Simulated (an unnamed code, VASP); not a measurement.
## Cu2O: VASP beside the unnamed code

```xyz
6
Lattice="4.2600 0.0000 0.0000 0.0000 4.2600 0.0000 0.0000 0.0000 4.2600" Properties=species:S:1:pos:R:3 pbc="T T T"
Cu    1.0650    1.0650    1.0650
Cu    1.0650    3.1950    3.1950
Cu    3.1950    3.1950    1.0650
Cu    3.1950    1.0650    3.1950
O     0.0000    0.0000    0.0000
O     2.1300    2.1300    2.1300
```

Alike in both runs: task relaxation of cell and atoms; functional RPBE; k mesh 6 × 6 × 6; no spin polarisation.

|  | VASP | unnamed code |
| --- | --- | --- |
| version | VASP 6.6.1 | unnamed code |
| potentials or method | VASP PAW PBE potentials, release 64 (Cu_sv_GW, O), cutoff 820 eV | plane waves, PAW |
| occupations | gaussian, width 0.01 eV | fixed |
| valence electrons in the cell | 88 | 88 |

The unnamed code gave:

| Item | Value |
| --- | --- |
| relaxed volume (Å³/atom) | 13.76 |
| relaxed length of the cell vector where the two differ most in proportion (Å) | 4.355 |

Q: Which values does VASP return?

A: Relaxed volume (Å³/atom): 13.58; relaxed length of the cell vector where the two differ most in proportion (Å): 4.336.

VASP's potentials were made for PBE, not for RPBE.

Run times:

- unnamed code: 29 s of wall time on 1 thread of an Arm Neoverse V2.

Each run was timed once on a host shared with other jobs, which can slow it. The unnamed code's time covers its whole relaxation, of 7 steps. The unnamed code was a development build.
